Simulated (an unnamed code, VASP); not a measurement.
## N: VASP beside the unnamed code

```
N
1.0
     4.08406    0.00000    0.00000
     0.00000    4.08406    0.00000
     0.00000    0.00000    5.34591
N
4
Direct
  0.90428 0.90428 0.00000
  0.59572 0.40428 0.50000
  0.09572 0.09572 0.00000
  0.40428 0.59572 0.50000
```

Alike in both runs: task relaxation of cell and atoms; functional PBEsol; k mesh 10 × 10 × 8; occupations fermi-dirac, width 0.1 eV; no spin polarisation.

|  | VASP | unnamed code |
| --- | --- | --- |
| version | VASP 6.6.1 | unnamed code |
| potentials or method | VASP PAW PBE potentials, release 64 (N) | PAW with the unnamed code's default frozen-core files, scalar-relativistic |
| plane-wave cutoff (eV) | 600 | 420 |
| valence electrons in the cell | 20 | 20 |

|  | VASP | unnamed code | unnamed code less VASP |
| --- | --- | --- | --- |
| gap on the k mesh at the Fermi level, each at its own relaxed structure (eV) | 6.89 | 7.38 | +0.485 |
| relaxed volume (Å³/atom) | 23.85 | 28.26 | +4.403 |
| relaxed length of the cell vector where the two differ most in proportion (Å) | 4.105 | 4.432 | +0.3271 |

VASP's potentials were made for PBE, not for PBEsol. One of these differences is far larger than is usual between the two programs; its cause wasn't traced.

Noted on VASP's run: the standard files for N, O and F lose accuracy on very short bonds.

How long it took:

- unnamed code: 22 s of wall time on 2 threads of an AMD EPYC 9R45 (Zen 5), started by `dft run input.yaml --threads 2 --pin off --max-ram 5120MiB --backend cpu --events-out ev --progress --plain --runs-dir out`.

Each time is that of a single run on a shared host, so it is rough. The unnamed code's time covers its whole relaxation, of 22 steps. The unnamed code was a development build.
